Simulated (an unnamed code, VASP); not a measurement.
One calculation of ZrO2, two programs

```
CELL_PARAMETERS angstrom
3.60102 0.00000 0.00000
0.00000 3.60102 0.00000
0.00000 0.00000 5.22715
ATOMIC_POSITIONS crystal
Zr 0.50000 0.50000 0.50000
Zr 0.00000 0.00000 0.00000
O 0.00000 0.50000 0.69697
O 0.50000 0.00000 0.80303
O 0.50000 0.00000 0.30303
O 0.00000 0.50000 0.19697
```

Alike in both runs: task single point; functional HSE06; k mesh 4 × 4 × 4; no spin polarisation.

|  | VASP | unnamed code |
| --- | --- | --- |
| version | VASP 6.6.1 | unnamed code |
| potentials or method | VASP PAW PBE potentials, release 64 (Zr_sv, O) | plane waves, PAW |
| plane-wave cutoff (eV) | 520 | 420 |
| occupations | gaussian, width 0.01 eV | fixed |
| valence electrons in the cell | 48 | 48 |

The unnamed code gave:

```
gap on the k mesh at the Fermi level (eV)                     : 5.71
pressure (GPa)                                                : -2.6
traceless stress, the component that is largest in VASP (GPa) : 0.08
rms of the force components (eV/Å)                            : 0.019
```

Q: What did VASP give for the same quantities?

A: gap on the k mesh at the Fermi level (eV): 5.70; pressure (GPa): -2.1; traceless stress, the component that is largest in VASP (GPa): -0.03; rms of the force components (eV/Å): 0.007.

Atom by atom the forces differ by 0.012 eV/Å (rms over components). The unnamed code's warnings: stress exchange threshold loose, stress scf threshold loose.

The k mesh is coarse, so the values compare programs but aren't converged.

Time and hardware:

- unnamed code: 87 s of wall time on 1 NVIDIA H100 GPU, with 2 threads of an AMD EPYC 7R13 (Zen 3).

Each time is that of a single run on a host shared with other jobs, which can slow it. A run may also have computed things that aren't shown. The unnamed code was a development build. These times show the scale of the cost.
